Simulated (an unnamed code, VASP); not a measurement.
NaTa4F in VASP and in the unnamed code

```
CELL_PARAMETERS angstrom
0.00000 3.60048 3.60048
3.60048 0.00000 3.60048
3.60048 3.60048 0.00000
ATOMIC_POSITIONS crystal
Na 0.75000 0.75000 0.75000
Ta 0.37352 0.37352 0.87944
Ta 0.87944 0.37352 0.37352
Ta 0.37352 0.37352 0.37352
Ta 0.37352 0.87944 0.37352
F 0.00000 0.00000 0.00000
```

Change from the starting cell: species swapped into the NdInNi4 type (F-43m, No. 216).

Alike in both runs: task relaxation of cell and atoms; functional PBE; k mesh 4 × 4 × 4; occupations gaussian, width 0.1 eV; no spin polarisation.

```csv
,VASP,unnamed code
version,VASP 6.6.1,unnamed code
potentials or method,"VASP PAW PBE potentials, release 64 (Na_pv, Ta_pv, F), cutoff 600 eV","scalar-relativistic, plane waves, PAW"
valence electrons in the cell,58,68
```

|  | VASP | unnamed code | unnamed code less VASP |
| --- | --- | --- | --- |
| gap on the k mesh at the Fermi level, each at its own relaxed structure (eV) | none | none | - |
| relaxed volume (Å³/atom) | 20.69 | 20.72 | +0.033 |
| relaxed length of the cell vector where the two differ most in proportion (Å) | 5.599 | 5.602 | +0.0030 |

A gap of «none» marks a metal or a gap that the smearing closes. VASP's potentials hold 58 valence electrons a cell and the unnamed code's 68, so a difference there can come from the potentials and not from the codes.

The k mesh is coarse, so the values compare programs but aren't converged. Neither program's run includes spin-orbit coupling. Noted on VASP's run: the volume moved by over 15 %.

Run times:

- unnamed code: 25 s of wall time on 1 thread of an Arm Neoverse V2, started by `dft run input.yaml --threads 1 --pin off --max-ram 2560MiB --backend cpu --events-out ev --progress --plain --runs-dir out`.

Each run was timed once on a host shared with other jobs, which can slow it. The unnamed code's time covers its whole relaxation, of 8 steps. The unnamed code was a development build.
